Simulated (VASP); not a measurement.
# Si5GeC6 (C222) in VASP: notebook, part 3 of 3

VASP 6.6.1. Earlier steps stand in the parts before.

## 5. Single point, PBE

INCAR reads:

```
SYSTEM = Si5GeC6
PREC = Accurate
ENCUT = 600
EDIFF = 1E-6
ISMEAR = 0
SIGMA = 0.02
LREAL = .FALSE.
LASPH = .TRUE.
NELM = 120
ALGO = Normal
ISIF = 2
LWAVE = .FALSE.
LCHARG = .TRUE.
GGA = PE
LELF = .TRUE.
LVHAR = .TRUE.
NBANDS = 41
GGA_COMPAT = .FALSE.
```

KPOINTS reads:

```
Automatic mesh
0
G
  6 6 6
  0 0 0
```

POSCAR reads:

```
Si5GeC6
1.0
    2.2086953235     -6.6235250250      0.0000000000
    2.2086953235      6.6235250250      0.0000000000
    0.0000000000      0.0000000000      4.4171669796
Si Ge C
5 1 6
Direct
    0.3318445749      0.6681554251      0.0000000000
    0.6681554251      0.3318445749      0.0000000000
    0.8324270144      0.1675729856      0.5000000000
    0.0000000000      0.0000000000      0.0000000000
    0.1675729856      0.8324270144      0.5000000000
    0.5000000000      0.5000000000      0.5000000000
    0.8443642759      0.6717841241      0.7584655530
    0.0000000000      0.5000000000      0.2525223800
    0.1556357241      0.3282158759      0.7584655530
    0.3282158759      0.1556357241      0.2415344470
    0.5000000000      0.0000000000      0.7474776200
    0.6717841241      0.8443642759      0.2415344470
```

Potentials or basis: VASP PAW PBE potentials, release 64 (Si, Ge_d, C).

Started as:

```bash
> cat potpaw_PBE.64/Si/POTCAR potpaw_PBE.64/Ge_d/POTCAR potpaw_PBE.64/C/POTCAR > POTCAR
> mpirun -np 1 vasp_std > vasp.out
```

OUTCAR:

```text
SYSTEM = Si5GeC6
   PREC = Accurate
   ENCUT = 600
   EDIFF = 1E-6
   ISMEAR = 0
   LREAL = .FALSE.
   LASPH = .TRUE.
   NELM = 120
   ISIF = 2
   GGA = PE

 ion  position               nearest neighbor table
   1  0.332  0.668  0.000-   9 1.90  12 1.90  11 1.91   8 1.91   2 3.10   2 3.10   5 3.10   5 3.10
                             3 3.12   3 3.12   3 3.12   3 3.12   4 3.14   4 3.14
   2  0.668  0.332  0.000-   7 1.90  10 1.90   8 1.91  11 1.91   1 3.10   1 3.10   3 3.10   3 3.10
                             5 3.12   5 3.12   5 3.12   5 3.12   4 3.14   4 3.14
   3  0.832  0.168  0.500-   9 1.90  12 1.90  11 1.90   8 1.90   2 3.10   2 3.10   5 3.11   5 3.11
                             1 3.12   1 3.12   1 3.12   1 3.12   4 3.13   4 3.13
   4  0.000  0.000  0.000-   7 1.89   9 1.89  10 1.89  12 1.89   3 3.13   5 3.13   3 3.13   5 3.13
                             2 3.14   1 3.14   2 3.14   1 3.14
   5  0.168  0.832  0.500-   7 1.90  10 1.90   8 1.90  11 1.90   1 3.10   1 3.10   3 3.11   3 3.11
                             2 3.12   2 3.12   2 3.12   2 3.12   4 3.13   4 3.13
   6  0.500  0.500  0.500-   7 1.98   9 1.98  10 1.98  12 1.98
   7  0.844  0.672  0.758-   4 1.89   5 1.90   2 1.90   6 1.98
   8  0.000  0.500  0.253-   3 1.90   5 1.90   1 1.91   2 1.91
   9  0.156  0.328  0.758-   4 1.89   3 1.90   1 1.90   6 1.98
  10  0.328  0.156  0.242-   4 1.89   5 1.90   2 1.90   6 1.98
  11  0.500  0.000  0.747-   3 1.90   5 1.90   1 1.91   2 1.91
  12  0.672  0.844  0.242-   4 1.89   3 1.90   1 1.90   6 1.98

  LATTYP: Found a base centered orthorhombic cell.
 ALAT       =     4.4173906470
 B/A-ratio  =     2.9988405166
 C/A-ratio  =     0.9999493666

  Lattice vectors:

 A1 = (   2.2086953235,  -6.6235250250,   0.0000000000)
 A2 = (   2.2086953235,   6.6235250250,   0.0000000000)
 A3 = (   0.0000000000,   0.0000000000,   4.4171669796)

Analysis of symmetry for initial positions (statically):
=====================================================================
 Subroutine PRICEL returns:
 Original cell was already a primitive cell.

 Routine SETGRP: Setting up the symmetry group for a
 base centered orthorhombic supercell.

 Subroutine GETGRP returns: Found  4 space group operations
[... 171 lines left out ...]
  volume of cell :      129.24
 maximum number of plane-waves:      4351
   NGX = 27   NGY = 27   NGZ = 17

 number of electron      58.0000002 magnetization

 Free energy of the ion-electron system (eV)
  ---------------------------------------------------
  ext. energy  EPLUGINS =         0.00000000
  ---------------------------------------------------
  free energy    TOTEN  =       -88.13147139 eV

  energy without entropy =      -88.13147139  energy(sigma->0) =      -88.13147139

 E-fermi :   7.8560     XC(G=0): -11.3545

 val. band max:        7.7249860419   @ k =   0.0000   0.0000   0.0000
 cond. band min:       9.1921550280   @ k =   0.5000   0.5000   0.0000
 fundamental gap:      1.4671689861
 Fermi energy:         7.8560261052

 k-point     1 :       0.0000    0.0000    0.0000
  band No.  band energies     occupation
      1     -16.0594      2.00000
      2     -16.0572      2.00000
      3     -16.0562      2.00000
      4     -16.0014      2.00000
      5     -15.9957      2.00000
      6      -7.5867      2.00000
[... 1045 lines left out ...]
     40      15.0910      0.00000
     41      15.7043      0.00000

 [... further k-points ...]

------------------------ aborting loop because EDIFF is reached ----------------------------------------

  FORCE on cell =-STRESS in cart. coord.  units (eV):
  Direction    XX          YY          ZZ          XY          YZ          ZX
  --------------------------------------------------------------------------------------
  -------------------------------------------------------------------------------------
  Total       -0.1707135     -0.1605380     -0.1718072      0.0000000      0.0000000      0.0000000
  in kB       -2.1163117     -1.9901674     -2.1298697      0.0000000      0.0000000      0.0000000
  external PRESSURE =      -2.0787830 kB  Pullay stress =       0.0000000 kB

 VOLUME and BASIS-vectors are now :
 -----------------------------------------------------------------------------
  energy-cutoff  :      600.00
  volume of cell :      129.24
      direct lattice vectors                 reciprocal lattice vectors
     2.208695324 -6.623525025  0.000000000     0.226377986 -0.075488505  0.000000000
     2.208695324  6.623525025  0.000000000     0.226377986  0.075488505  0.000000000
     0.000000000  0.000000000  4.417166980     0.000000000  0.000000000  0.226389449

 POSITION                                       TOTAL-FORCE (eV/Angst)
 -----------------------------------------------------------------------------------
      2.20870      2.22756      0.00000         0.000000     -0.000290      0.000000
      2.20870     -2.22756      0.00000         0.000000      0.000290      0.000000
      2.20870     -4.40368      2.20858         0.000000     -0.000010      0.000000
      0.00000      0.00000      0.00000         0.000000     -0.000000      0.000000
      2.20870      4.40368      2.20858         0.000000      0.000010      0.000000
      2.20870      0.00000      2.20858         0.000000      0.000000      0.000000
      3.34871     -1.14309      3.35027        -0.005278      0.006123     -0.005974
      1.10435      3.31176      1.11543         0.000000      0.000000      0.000748
      1.06868      1.14309      3.35027         0.005278     -0.006123     -0.005974
      1.06868     -1.14309      1.06690         0.005278      0.006123      0.005974
      1.10435     -3.31176      3.30173         0.000000      0.000000     -0.000748
      3.34871      1.14309      1.06690        -0.005278     -0.006123      0.005974
 -----------------------------------------------------------------------------------
    total drift:                               -0.000000      0.000000      0.000000

  FREE ENERGIE OF THE ION-ELECTRON SYSTEM (eV)
  ---------------------------------------------------
  free  energy   TOTEN  =       -88.1314713913 eV

  energy  without entropy=      -88.1314713913  energy(sigma->0) =      -88.13147139
```

It took 9.3 min on 1 thread of Oxide Virtual Turin-like, shared host; peak memory 0.47 GiB.

Results:

* Free energy: -88.1315 eV
* Pressure: -0.2 GPa
* Largest force: 0.010 eV/Å
* Band gap on the k mesh: 1.47 eV (least direct gap 1.49 eV)

Forces on the atoms (eV/Å):
```
Si   0.000  0.000  0.000
Si   0.000  0.000  0.000
Si   0.000  0.000  0.000
Si   0.000  0.000  0.000
Si   0.000  0.000  0.000
Ge   0.000  0.000  0.000
C   -0.005  0.006 -0.006
C    0.000  0.000  0.001
C    0.005 -0.006 -0.006
C    0.005  0.006  0.006
C    0.000  0.000 -0.001
C   -0.005 -0.006  0.006
```

## 6. Overview

| cell | k mesh | smearing | gap on the mesh (eV) | pressure (GPa) | largest force (eV/Å) |
| --- | --- | --- | --- | --- | --- |
| a = 6.984, b = 6.984, c = 4.419 Å, angles 90.0, 90.0, 143.1°, 12 atoms, atomic positions A | 4 × 4 × 4 | gaussian 0.1 eV | 1.47 | -0.4 | 0.01 |
| a = 7.684, b = 7.684, c = 4.860 Å, angles 90.0, 90.0, 143.1°, 12 atoms, atomic positions B | 4 × 4 × 4 | gaussian 0.1 eV | 1.59 | -32.3 | 0.93 |
| a = 6.982, b = 6.982, c = 4.417 Å, angles 90.0, 90.0, 143.1°, 12 atoms, atomic positions A | 6 × 6 × 6 | gaussian 0.02 eV | 1.47 | -0.2 | 0.01 |

Alike in all rows: task single point; level PBE; potentials or basis VASP PAW PBE potentials, release 64 (Si, Ge_d, C); no spin polarisation; cutoff (eV) 600.

Caveats: the cell stands under tension (at least some runs).

Total energies depend on the potentials used, so only differences within one code and one set of settings carry meaning.
